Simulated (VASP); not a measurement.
# In7GaAs8 (P1) in VASP: settings compared, part 2 of 3

VASP 6.6.1. The steps go on from the part before.

## 3. Relaxation of volume and atoms at fixed shape, PBEsol

Contents of INCAR:

```
SYSTEM = In7GaAs8
PREC = Accurate
ENCUT = 600
EDIFF = 1E-6
ISMEAR = -1
SIGMA = 0.05
LREAL = Auto
LASPH = .TRUE.
NELM = 80
ALGO = Normal
ISIF = 8
LWAVE = .FALSE.
LCHARG = .FALSE.
GGA = PS
IBRION = 2
NSW = 100
EDIFFG = -0.03
ISYM = 0
LUSENCCL = .FALSE.
```

Contents of KPOINTS:

```
Automatic mesh
0
Gamma
  1 1 1
  0.25 0.25 0.25
```

Contents of POSCAR:

```
In7GaAs8
1.0
   12.0721140000      0.0000000000      0.0000000000
    0.0000000000     12.0721140000      0.0000000000
    0.0000000000      0.0000000000     12.0721140000
In As Ga
28 32 4
Direct
    0.9977910000      0.0009040000      0.0027450000
    0.0017770000      0.9983780000      0.4997660000
    0.9992430000      0.5027500000      0.9995190000
    0.9996380000      0.5011030000      0.4990320000
    0.4991030000      0.0025440000      0.0021280000
    0.4990660000      0.0019110000      0.5008580000
    0.4966800000      0.5013380000      0.9989610000
    0.4992220000      0.5009500000      0.5021590000
    0.2514580000      0.2505380000      0.9979220000
    0.2518130000      0.2525710000      0.4969180000
    0.2514230000      0.7519680000      0.9986330000
    0.2499040000      0.7486360000      0.4966930000
    0.7477930000      0.2538320000      0.0029630000
    0.7484400000      0.7488610000      0.0018740000
    0.7500550000      0.7449500000      0.4987430000
    0.2508780000      0.0009960000      0.2506600000
    0.2523980000      0.0011230000      0.7497590000
    0.2526940000      0.4995920000      0.7509360000
    0.7511830000      0.9983290000      0.2469870000
    0.7527960000      0.0000430000      0.7493780000
    0.7479160000      0.4998940000      0.2496060000
    0.0027830000      0.2494030000      0.2514400000
    0.9988320000      0.7485690000      0.2493360000
    0.9996690000      0.7499980000      0.7490900000
    0.5039360000      0.2483810000      0.2496530000
    0.5005310000      0.2509970000      0.7502670000
    0.5010080000      0.7510030000      0.2522810000
    0.4992410000      0.7532200000      0.7493700000
    0.1247780000      0.1260270000      0.1285400000
    0.1257780000      0.1272530000      0.6244730000
    0.1242680000      0.6273460000      0.1263440000
    0.1256110000      0.6232590000      0.6249100000
    0.6265420000      0.1249760000      0.1227580000
    0.6256170000      0.1270020000      0.6224370000
    0.6230440000      0.6230330000      0.1255130000
    0.6249550000      0.6238700000      0.6248390000
    0.3753230000      0.3743520000      0.1281610000
    0.3748840000      0.3754870000      0.6231250000
    0.3770200000      0.8736140000      0.1210940000
    0.3740150000      0.8729880000      0.6270560000
    0.8747210000      0.3734400000      0.1265010000
    0.8737620000      0.3751150000      0.6246410000
    0.8780120000      0.8746070000      0.1267560000
    0.8745660000      0.8741270000      0.6241440000
    0.3748150000      0.1267590000      0.3761810000
    0.3756140000      0.1244350000      0.8748230000
    0.3746730000      0.6260350000      0.3753080000
    0.3751410000      0.6278240000      0.8726380000
    0.8777660000      0.1261840000      0.3753580000
    0.8767980000      0.1285880000      0.8736220000
    0.8728920000      0.6252040000      0.3725530000
    0.8735800000      0.6263130000      0.8737620000
    0.1271430000      0.3742030000      0.3755090000
    0.1240470000      0.3774700000      0.8760680000
    0.1254100000      0.8717380000      0.3782910000
    0.1227920000      0.8727660000      0.8763460000
    0.6239490000      0.3764350000      0.3746070000
    0.6257360000      0.3755010000      0.8769960000
    0.6263770000      0.8769670000      0.3744370000
    0.6249670000      0.8746720000      0.8724560000
    0.7524480000      0.2476270000      0.4976930000
    0.2527500000      0.5032920000      0.2498760000
    0.7518820000      0.4986140000      0.7515900000
    0.0012230000      0.2512110000      0.7506030000
```

Potentials or basis: VASP PAW PBE potentials, release 64 (In_d, As, Ga_d).

Launch:

```
cat potpaw_PBE.64/In_d/POTCAR potpaw_PBE.64/As/POTCAR potpaw_PBE.64/Ga_d/POTCAR > POTCAR
mpirun -np 1 vasp_std > vasp.out
```

OUTCAR:

```text
SYSTEM = In7GaAs8
   PREC = Accurate
   ENCUT = 600
   EDIFF = 1E-6
   ISMEAR = -1
   LREAL = Auto
   LASPH = .TRUE.
   NELM = 80
   ISIF = 8
   GGA = PS
   IBRION = 2
   NSW = 100
   EDIFFG = -0.03
   ISYM = 0

 ion  position               nearest neighbor table
   1  0.998  0.001  0.003-  43 2.58  29 2.63  50 2.63  56 2.65
   2  0.002  0.998  0.500-  55 2.59  44 2.62  49 2.62  30 2.63
   3  0.999  0.503  1.000-  54 2.60  52 2.61  31 2.62  41 2.65
   4  1.000  0.501  0.499-  32 2.61  51 2.63  42 2.63  53 2.63
   5  0.499  0.003  0.002-  39 2.58  33 2.58  46 2.60  60 2.67
   6  0.499  0.002  0.501-  34 2.60  45 2.61  59 2.64  40 2.65
[... 56 lines left out ...]
  63  0.752  0.499  0.752-  52 2.59  42 2.60  58 2.61  36 2.64
  64  0.001  0.251  0.751-  50 2.58  54 2.61  30 2.61  42 2.63

IMPORTANT INFORMATION: All symmetrisations will be switched off!
NOSYMM: (Re-)initialisation of all symmetry stuff for point group C_1.

----------------------------------------------------------------------------------------

                                     Primitive cell

  volume of cell :    1759.3408

  direct lattice vectors                    reciprocal lattice vectors
    12.072114000  0.000000000  0.000000000     0.082835533  0.000000000  0.000000000
     0.000000000 12.072114000  0.000000000     0.000000000  0.082835533  0.000000000
[... 527 lines left out ...]

[... ionic steps 4 to 11 ...]

--------------------------------------- Ionic step       12  -------------------------------------------

 number of electron     575.9999980 magnetization

------------------------ aborting loop because EDIFF is reached ----------------------------------------
[... 191 lines left out ...]
--------------------------------------- Ionic step       14  -------------------------------------------

 number of electron     575.9999972 magnetization

 Free energy of the ion-electron system (eV)
  ---------------------------------------------------
  ext. energy  EPLUGINS =         0.00000000
  ---------------------------------------------------
  free energy    TOTEN  =      -273.64442656 eV

  energy without entropy =     -273.64432788  energy(sigma->0) =     -273.64437722

 E-fermi :   4.4867     XC(G=0):  -9.2589

 val. band max:        3.9547890960   @ k =  -0.2500  -0.2500   0.2500
 cond. band min:       4.9507583544   @ k =  -0.2500  -0.2500   0.2500
 fundamental gap:      0.9959692584
 Fermi energy:         4.4867278901

 k-point     1 :       0.2500    0.2500    0.2500
  band No.  band energies     occupation
      1     -10.6679      2.00000
      2     -10.6568      2.00000
      3     -10.6552      2.00000
      4     -10.6369      2.00000
      5     -10.6361      2.00000
      6     -10.6355      2.00000
[... 1201 lines left out ...]
    299       6.0621      0.00000
    300       6.1943      0.00000
 [bands above 300 left out]

------------------------ aborting loop because EDIFF is reached ----------------------------------------

  FORCE on cell =-STRESS in cart. coord.  units (eV):
  Direction    XX          YY          ZZ          XY          YZ          ZX
  --------------------------------------------------------------------------------------
  -------------------------------------------------------------------------------------
  Total       -0.2535186     -0.1367919     -0.2400409      0.0861726     -0.1001873     -0.0698770
  in kB       -0.2307312     -0.1244964     -0.2184649      0.0784270     -0.0911820     -0.0635961
  external PRESSURE =      -0.1912308 kB  Pullay stress =       0.0000000 kB
[... 79 lines left out ...]
  FREE ENERGIE OF THE ION-ELECTRON SYSTEM (eV)
  ---------------------------------------------------
  free  energy   TOTEN  =      -273.6444265628 eV

  energy  without entropy=     -273.6443278813  energy(sigma->0) =     -273.64437722

 reached required accuracy - stopping structural energy minimisation
```

OSZICAR:

```text
N       E                     dE             d eps       ncg     rms          rms(c)
DAV:   1     0.727951901933E+04    0.72795E+04   -0.25306E+05  2760   0.212E+03
DAV:   2     0.131705426182E+04   -0.59625E+04   -0.58358E+04  2760   0.587E+02
[... 142 lines left out ...]
DAV:   1    -0.273641820741E+03    0.56549E-03   -0.89743E-01  3048   0.144E+00    0.256E-01
DAV:   2    -0.273644492991E+03   -0.26722E-02   -0.27782E-02  4184   0.460E-01    0.865E-02
DAV:   3    -0.273644454326E+03    0.38664E-04   -0.76947E-04  4240   0.112E-01    0.753E-02
DAV:   4    -0.273644431311E+03    0.23015E-04   -0.11300E-04  3848   0.514E-02    0.438E-02
DAV:   5    -0.273644427753E+03    0.35579E-05   -0.26134E-05  3288   0.279E-02    0.258E-02
DAV:   6    -0.273644426394E+03    0.13594E-05   -0.10367E-05  3096   0.141E-02    0.682E-03
DAV:   7    -0.273644426563E+03   -0.16873E-06   -0.43693E-06  2224   0.101E-02
  14 F= -.27364443E+03 E0= -.27364438E+03  d E =-.204107E-02
```

CONTCAR:

```text
In7GaAs8
    1.000000000000000
    12.0745617321563543    0.0000000000000000    0.0000000000000000
     0.0000000000000000   12.0745617321563543    0.0000000000000000
     0.0000000000000000    0.0000000000000000   12.0745617321563543
  In              As              Ga
    28    32     4
Direct
     0.9993716503243908    0.0031470640795721    0.9980595166341946
     0.9986230607198031    0.0047206986341292    0.5024473532578975
     0.9999951652255925    0.4988431695021834    0.9982940572468528
     0.9977342757329613    0.4959782414328412    0.5017911758954202
     0.5005165774638026    0.0009476876114377    0.9996512052055060
     0.5021219873802929    0.0025685589821360    0.5005753345990412
[... 56 lines left out ...]
     0.7521468770361406    0.4954166377546630    0.7482169888104995
     0.9964702487357746    0.2531151034281475    0.7477366938794970

  0.00000000E+00  0.00000000E+00  0.00000000E+00
  0.00000000E+00  0.00000000E+00  0.00000000E+00
  0.00000000E+00  0.00000000E+00  0.00000000E+00
  0.00000000E+00  0.00000000E+00  0.00000000E+00
  0.00000000E+00  0.00000000E+00  0.00000000E+00
  0.00000000E+00  0.00000000E+00  0.00000000E+00
[... 56 lines left out ...]
  0.00000000E+00  0.00000000E+00  0.00000000E+00
  0.00000000E+00  0.00000000E+00  0.00000000E+00
```

Wall time 49 min (1 × NVIDIA H100 80GB with 1 thread of AMD EPYC 7R13 (Zen 3), shared host); peak memory 3.3 GiB.

What came out:

- Free energy: -273.6444 eV
- Relaxed volume: 27.51 Å³/atom
- Relaxed cell: a = 12.075 Å, b = 12.075 Å, c = 12.075 Å, α = 90.00°, β = 90.00°, γ = 90.00°
- Space group after relaxing (to 0.1 Å): Cm (No. 8)
- Energy gained by relaxing: 19.0 meV/atom
- Ionic steps: 14
- Pressure after relaxing: 0.0 GPa
- Largest force after relaxing: 0.027 eV/Å
- Band gap on the k mesh: 1.00 eV

Forces on the atoms (eV/Å):
```
In   0.009 -0.024  0.007
In  -0.006  0.010 -0.009
In   0.009 -0.003 -0.010
In   0.007  0.003  0.001
In   0.001 -0.004 -0.001
In  -0.002 -0.012 -0.013
In   0.011  0.007  0.017
In   0.008  0.006 -0.015
In   0.005 -0.001  0.007
In  -0.011 -0.007 -0.002
In   0.005 -0.006  0.013
In   0.006  0.019 -0.015
In  -0.008 -0.017 -0.015
In   0.009  0.006  0.004
In  -0.002  0.006  0.002
In   0.007 -0.006 -0.006
In   0.004  0.003  0.000
In  -0.001  0.010  0.003
In  -0.008  0.000  0.001
In  -0.011 -0.002 -0.002
In   0.006  0.016  0.019
In   0.001 -0.005  0.008
In   0.005  0.010 -0.003
In  -0.003 -0.004  0.003
In  -0.019  0.003  0.006
In   0.000 -0.009  0.007
In  -0.016 -0.014 -0.004
In  -0.004 -0.002 -0.002
As  -0.011 -0.006 -0.005
As   0.007 -0.008  0.007
As   0.001 -0.003  0.006
As   0.008  0.024  0.001
As  -0.011  0.002 -0.004
As  -0.015 -0.005 -0.009
As   0.020  0.009  0.011
As  -0.008  0.017 -0.011
As   0.001  0.010 -0.003
As  -0.003  0.001  0.008
As   0.006  0.005  0.000
As   0.013  0.000  0.001
As  -0.009  0.005  0.005
As  -0.005 -0.001  0.002
As  -0.011  0.014  0.003
As   0.007 -0.004 -0.005
As  -0.006 -0.004  0.000
As  -0.001 -0.010  0.007
As  -0.008  0.000 -0.003
As   0.004 -0.013  0.001
As  -0.008  0.007 -0.003
As   0.004 -0.009  0.013
As   0.003  0.017 -0.002
As   0.007  0.009  0.001
As   0.000 -0.007 -0.010
As   0.006 -0.002 -0.006
As  -0.004  0.004 -0.002
As   0.013 -0.008  0.002
As   0.001  0.002 -0.019
As   0.000 -0.013  0.006
As   0.003 -0.006 -0.001
As  -0.012 -0.010  0.012
Ga   0.001 -0.003  0.013
Ga   0.012  0.005 -0.009
Ga   0.005  0.007 -0.002
Ga  -0.011 -0.010 -0.004
```

Step by step:
| step | energy change (eV) | largest force (eV/Å) | pressure (GPa) | volume (Å³) |
| --- | --- | --- | --- | --- |
| 1 | 0.0000 | 1.2089 | 0.36 | 1759.34 |
| 2 | -0.6619 | 0.7450 | -0.31 | 1775.33 |
| 3 | -0.8566 | 0.3990 | -0.82 | 1789.75 |
| 4 | -1.0623 | 0.2862 | 0.29 | 1752.83 |
| 5 | -1.0625 | 0.2844 | 0.33 | 1751.41 |
| 6 | -1.1565 | 0.2107 | 0.11 | 1757.12 |
| 7 | -1.1721 | 0.1881 | -0.01 | 1760.53 |
| 8 | -1.1962 | 0.0859 | -0.04 | 1760.98 |
| 9 | -1.2030 | 0.0745 | -0.05 | 1761.38 |
| 10 | -1.2093 | 0.0441 | 0.06 | 1757.78 |
| 11 | -1.2096 | 0.0444 | 0.11 | 1756.46 |
| 12 | -1.2133 | 0.0486 | -0.02 | 1760.30 |
| 13 | -1.2133 | 0.0484 | -0.02 | 1760.55 |
| 14 | -1.2153 | 0.0266 | -0.02 | 1760.41 |

Final structure:
```
In As Ga
1.0
    12.07456    0.00000    0.00000
     0.00000   12.07456    0.00000
     0.00000    0.00000   12.07456
In As Ga
28 32 4
Direct
  0.99937 0.00315 0.99806
  0.99862 0.00472 0.50245
  0.00000 0.49884 0.99829
  0.99773 0.49598 0.50179
  0.50052 0.00095 0.99965
  0.50212 0.00257 0.50058
  0.49918 0.50010 0.99968
  0.50228 0.49788 0.50024
  0.24788 0.25273 0.99967
  0.24801 0.25278 0.49983
  0.24965 0.74865 0.00121
  0.25017 0.74740 0.49805
  0.75262 0.25325 0.99590
  0.74993 0.74781 0.99758
  0.75005 0.74710 0.50212
  0.25000 0.00009 0.25021
  0.24786 0.00285 0.74988
  0.24781 0.49772 0.75001
  0.75112 0.00245 0.25212
  0.75334 0.00509 0.74768
  0.74947 0.49715 0.25188
  0.00115 0.25278 0.25300
  0.00223 0.74783 0.24998
  0.99780 0.74761 0.75003
  0.50109 0.25221 0.25205
  0.50533 0.25225 0.74806
  0.49875 0.74852 0.25064
  0.50314 0.74875 0.74917
  0.12427 0.12596 0.12624
  0.11792 0.13482 0.63075
  0.13094 0.61750 0.12944
  0.12378 0.62346 0.62451
  0.62663 0.12796 0.12324
  0.63267 0.13207 0.61833
  0.62508 0.62372 0.12585
  0.63218 0.61636 0.63114
  0.36974 0.38082 0.13071
  0.37544 0.37488 0.62535
  0.37537 0.87522 0.12479
  0.37536 0.87528 0.62431
  0.87587 0.37513 0.12543
  0.86997 0.36931 0.63022
  0.87593 0.87473 0.12405
  0.87519 0.87501 0.62473
  0.37423 0.12595 0.37601
  0.37690 0.12841 0.87422
  0.37110 0.61712 0.36970
  0.37402 0.62484 0.87364
  0.87014 0.13410 0.38244
  0.88198 0.13308 0.86792
  0.87521 0.62343 0.37544
  0.86895 0.61672 0.86816
  0.13117 0.38304 0.36976
  0.11707 0.36894 0.86776
  0.12373 0.87701 0.37674
  0.12358 0.87386 0.87533
  0.63292 0.36807 0.38339
  0.63080 0.38256 0.86957
  0.62507 0.87363 0.37618
  0.62742 0.87812 0.87295
  0.75298 0.25213 0.50395
  0.25074 0.50013 0.24966
  0.75215 0.49542 0.74822
  0.99647 0.25312 0.74774
```

Caveat: the PAW data sets were made with another functional, which shifts forces and pressure a little; spin-orbit coupling is left out, which moves the levels of the heavy elements; a shifted mesh leaves out Γ, where band edges can lie. A k mesh can miss the band edges.

(Part 2 of 3 ends here.)
